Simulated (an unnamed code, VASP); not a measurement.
**Two plane-wave programs on MgO**

```
Mg O
1.0
     0.00000    2.11000    2.11000
     2.11000    0.00000    2.11000
     2.11000    2.11000    0.00000
Mg O
1 1
Direct
  0.00000 0.00000 0.00000
  0.50000 0.50000 0.50000
```

Alike in both runs: task relaxation of cell and atoms; functional LDA; k mesh 10 × 10 × 10; occupations gaussian, width 0.02 eV; no spin polarisation.

|  | VASP | unnamed code |
| --- | --- | --- |
| version | VASP 6.6.1 | unnamed code |
| potentials or method | VASP PAW LDA potentials, release 64 (Mg, O), cutoff 600 eV | scalar-relativistic, plane waves, PAW |
| valence electrons in the cell | 8 | 16 |

```csv
,VASP,unnamed code,unnamed code less VASP
"gap on the k mesh at the Fermi level, each at its own relaxed structure (eV)",5.15,5.03,-0.126
relaxed volume (Å³/atom),8.89,9.00,+0.112
relaxed cell length with the largest relative difference (Å),2.930,2.942,+0.0122
```

LDA's correlation is that of Perdew and Zunger in VASP and of Perdew and Wang (1992) in the unnamed code. VASP's potentials hold 8 valence electrons a cell and the unnamed code's 16, so a difference there can come from the potentials and not from the codes.

Run times:

|  | VASP | unnamed code |
| --- | --- | --- |
| wall time | not given | 2 s |
| run on | 1 core | 4 threads |
| processor | AMD EPYC 7R43 (Zen 3) | Intel Xeon Platinum 8488C (Sapphire Rapids) |
| launch command | `mpirun -np 1 vasp_std > vasp.out` | `dft run input.yaml --threads 4 --pin off --max-ram 12288MiB --backend cpu --events-out ev --progress --plain --runs-dir out` |

Each run was timed once on a shared host, so it is rough. The unnamed code's time covers its whole relaxation, of 7 steps. The unnamed code was a development build. These times show the scale of the cost.
